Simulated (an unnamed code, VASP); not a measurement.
**One calculation of Ca, two programs**

```
Ca
1.0
    -2.21210    2.21210    2.21210
     2.21210   -2.21210    2.21210
     2.21210    2.21210   -2.21210
Ca
1
Direct
  0.00000 0.00000 0.00000
```

Change from the starting cell: volume scaled by 1.03.

Alike in both runs: task single point; functional PBE; k mesh 13 × 13 × 13; occupations fermi-dirac, width 0.08 eV; no spin polarisation.

|  | VASP | unnamed code |
| --- | --- | --- |
| version | VASP 6.6.1 | unnamed code |
| potentials or method | VASP PAW PBE potentials, release 64 (Ca_sv), cutoff 520 eV | all-electron LAPW, scalar-relativistic |

|  | VASP | unnamed code | unnamed code less VASP |
| --- | --- | --- | --- |
| pressure (GPa) | -0.4 | -0.4 | -0.01 |

The unnamed code ran all-electron here, and VASP with PAW potentials.
